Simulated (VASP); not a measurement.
Runs of VASP 6.6.1 on F. The structure is that of space group Im-3m (No. 229), or close to it. The cells are those of the table. 

| task | cell | k mesh | smearing | gap on the mesh (eV) | pressure (GPa) |
| --- | --- | --- | --- | --- | --- |
| electric field gradients | a = 2.389, b = 2.389, c = 2.326 Å, angles 109.5, 109.5, 110.5°, 1 atom | 18 × 18 × 18 | fermi-dirac 0.05 eV | none | -0.8 |
| single point | a = 2.357 Å, angles 109.5°, 1 atom | 18 × 18 × 18 | gaussian 0.2 eV | none | (a) |
| single point | a = 2.357 Å, angles 109.5°, 1 atom | 18 × 18 × 18 | fermi-dirac 0.01 eV | none | -0.9 |
| single point | a = 2.357 Å, angles 109.5°, 1 atom | 18 × 18 × 18 | tetrahedron | none | -1.0 |
| single point | a = 2.357 Å, angles 109.5°, 1 atom | 18 × 18 × 18, shifted | fermi-dirac 0.05 eV | none | (b) |

Alike in all rows: level PBE; potentials or basis VASP PAW PBE potentials, release 64 (F); no spin polarisation; cutoff (eV) 520.

**Question.** Fill in the values left out.

**Answer.** (a) -0.3; (b) -0.7.

Caveats: an odd number of electrons without spin polarisation forces a metal; a magnetic or distorted state may lie lower; tetrahedron occupations give inexact forces and stress in metals (at least some runs).

A gap of «none» marks levels without a gap at the run's occupations.

Run times: 5 timed runs behind this took 19 s to 1.7 min of wall time each (median 22 s), on one MPI rank of Intel Xeon 8259CL. Launch command: `mpirun -np 1 vasp_std > vasp.out`. The hosts were shared with other jobs, which can slow a run.
